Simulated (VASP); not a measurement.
# Ho2O (P4_2/nmc) in VASP: a series of runs, part 2 of 2

VASP 6.6.1. Earlier steps stand in the parts before.

## 3. Single point, PBE (21.80 Å³/atom)

This run uses another cell than the first one, of 21.80 Å³/atom.

Input file INCAR:

```
SYSTEM = Ho2O
PREC     = Accurate       ! precision mode
ENCUT    = 600            ! plane-wave cutoff, eV
EDIFF    = 1E-6           ! SCF threshold, eV
ISMEAR   = 0              ! smearing method
SIGMA    = 0.1            ! smearing width, eV
LREAL    = .False.        ! projectors in reciprocal space
LASPH    = .True.         ! aspherical terms in the spheres
NELM     = 200            ! most SCF steps
ALGO     = Normal         ! electronic algorithm
ISIF     = 2              ! what is computed and relaxed
LWAVE    = .False.        ! write WAVECAR
LCHARG   = .True.         ! write CHGCAR
GGA      = PE             ! functional
LELF     = .True.         ! ELF
LVHAR    = .True.       
NBANDS   = 33             ! bands
GGA_COMPAT= .False.      
LMAXMIX  = 6              ! l up to which the mixer works
```

Input file KPOINTS:

```
Automatic mesh
0
Gamma
  8 8 4
  0 0 0
```

Input file POSCAR:

```
Ho2O
1.0
    3.5872276575      0.0000000000      0.0000000000
    0.0000000000      3.5872276575      0.0000000000
    0.0000000000      0.0000000000     10.1660931812
Ho O
4 2
Direct
    0.5000000000      0.0000000000      0.1192878301
    0.5000000000      0.0000000000      0.6192878301
    0.0000000000      0.5000000000      0.3807121699
    0.0000000000      0.5000000000      0.8807121699
    0.0000000000      0.0000000000      0.5000000000
    0.5000000000      0.5000000000      0.0000000000
```

Potentials or basis: VASP PAW PBE potentials, release 64 (Ho_3, O), 4f in core.

Command:

```sh
cat potpaw_PBE.64/Ho_3/POTCAR potpaw_PBE.64/O/POTCAR > POTCAR
mpirun -np 1 vasp_std > vasp.out
```

OUTCAR:

```text
SYSTEM = Ho2O
   PREC = Accurate
   ENCUT = 600
   EDIFF = 1E-6
   ISMEAR = 0
   LREAL = .False.
   LASPH = .True.
   NELM = 200
   ISIF = 2
   GGA = PE

 ion  position               nearest neighbor table
   1  0.500  0.000  0.119-   6 2.17   6 2.17   4 3.51   4 3.51   4 3.51   4 3.51   3 3.67   3 3.67
                             3 3.67   3 3.67
   2  0.500  0.000  0.619-   5 2.17   5 2.17   3 3.51   3 3.51   3 3.51   3 3.51   4 3.67   4 3.67
                             4 3.67   4 3.67
   3  0.000  0.500  0.381-   5 2.17   5 2.17   2 3.51   2 3.51   2 3.51   2 3.51   1 3.67   1 3.67
                             1 3.67   1 3.67
   4  0.000  0.500  0.881-   6 2.17   6 2.17   1 3.51   1 3.51   1 3.51   1 3.51   2 3.67   2 3.67
                             2 3.67   2 3.67
[... 1077 lines left out ...]
  Total        6.4781281      6.4781281      6.4112199      0.0000000     -0.0000000     -0.0000000
  in kB       79.3392611     79.3392611     78.5198195      0.0000000     -0.0000000     -0.0000000
  external PRESSURE =      79.0661139 kB  Pullay stress =       0.0000000 kB

 VOLUME and BASIS-vectors are now :
 -----------------------------------------------------------------------------
  energy-cutoff  :      600.00
  volume of cell :      130.82
      direct lattice vectors                 reciprocal lattice vectors
     3.587227658  0.000000000  0.000000000     0.278766807  0.000000000  0.000000000
     0.000000000  3.587227658  0.000000000     0.000000000  0.278766807  0.000000000
     0.000000000  0.000000000 10.166093181     0.000000000  0.000000000  0.098366204

 POSITION                                       TOTAL-FORCE (eV/Angst)
 -----------------------------------------------------------------------------------
      1.79361      0.00000      1.21269        -0.000000      0.000000      0.155346
      1.79361      0.00000      6.29574         0.000000     -0.000000      0.155346
      0.00000      1.79361      3.87036        -0.000000     -0.000000     -0.155346
      0.00000      1.79361      8.95340        -0.000000      0.000000     -0.155346
      0.00000      0.00000      5.08305         0.000000     -0.000000      0.000000
      1.79361      1.79361      0.00000        -0.000000      0.000000      0.000000
 -----------------------------------------------------------------------------------
    total drift:                                0.000000      0.000000      0.000000

  FREE ENERGIE OF THE ION-ELECTRON SYSTEM (eV)
  ---------------------------------------------------
  free  energy   TOTEN  =       -39.1943484303 eV

  energy  without entropy=      -39.1803038593  energy(sigma->0) =      -39.18732614
```

OSZICAR:

```text
N       E                     dE             d eps       ncg     rms          rms(c)
DAV:   1     0.617731074417E+03    0.61773E+03   -0.19839E+04  3130   0.156E+03
DAV:   2     0.692968622367E+02   -0.54843E+03   -0.52746E+03  4407   0.753E+02
DAV:   3    -0.333874371260E+02   -0.10268E+03   -0.96485E+02  4959   0.241E+02
DAV:   4    -0.435145232409E+02   -0.10127E+02   -0.96236E+01  4864   0.737E+01
DAV:   5    -0.440619428829E+02   -0.54742E+00   -0.53825E+00  4924   0.241E+01    0.499E+01
DAV:   6    -0.390901459197E+02    0.49718E+01   -0.27625E+01  5468   0.327E+01    0.364E+01
DAV:   7    -0.392379616435E+02   -0.14782E+00   -0.36199E+00  4844   0.156E+01    0.125E+01
DAV:   8    -0.391912702478E+02    0.46691E-01   -0.26953E-01  4860   0.526E+00    0.123E+00
DAV:   9    -0.391948828288E+02   -0.36126E-02   -0.82786E-02  5020   0.187E+00    0.492E-01
DAV:  10    -0.391959818893E+02   -0.10991E-02   -0.24784E-02  4692   0.107E+00    0.301E-01
DAV:  11    -0.391943679865E+02    0.16139E-02   -0.12008E-02  4908   0.673E-01    0.102E-01
DAV:  12    -0.391943413971E+02    0.26589E-04   -0.80653E-04  4700   0.264E-01    0.270E-02
DAV:  13    -0.391943490736E+02   -0.76766E-05   -0.65672E-05  4708   0.634E-02    0.980E-03
DAV:  14    -0.391943488571E+02    0.21656E-06   -0.11778E-05  4716   0.265E-02    0.652E-03
DAV:  15    -0.391943484303E+02    0.42678E-06   -0.71036E-07  2676   0.133E-02
   1 F= -.39194348E+02 E0= -.39187326E+02  d E =-.140446E-01
```

stdout:

```text
POSCAR found type information on POSCAR HoO
 POSCAR found :  2 types and       6 ions
 scaLAPACK will be used
 LDA part: xc-table for (Slater+PW92), standard interpolation
 POSCAR, INCAR and KPOINTS ok, starting setup
 FFT: planning ... GRIDC
 FFT: planning ... GRID_SOFT
 FFT: planning ... GRID
 WAVECAR not read
 entering main loop
```

Run time: 2.4 min. Hardware: 1 thread of Intel Xeon 6975P-C (Granite Rapids), shared host; peak memory 0.36 GiB.

Results:

```
Free energy            : -39.1943 eV
Pressure               : 7.9 GPa
Largest force          : 0.155 eV/Å
Band gap on the k mesh : zero (bands 24 and 25 overlap by 0.08 eV)
```

Forces on the atoms (eV/Å):
```
Ho   0.000  0.000  0.155
Ho   0.000  0.000  0.155
Ho   0.000  0.000 -0.155
Ho   0.000  0.000 -0.155
O    0.000  0.000  0.000
O    0.000  0.000  0.000
```

Caveat: the cell stands under pressure; spin-orbit coupling is left out, which moves the levels of the heavy elements; the 4f electrons are frozen in the core, so they carry no moment and show no levels; the run has no spin polarisation. Spin polarisation is off, so any magnetic state and its effect on volume and gap are missing.
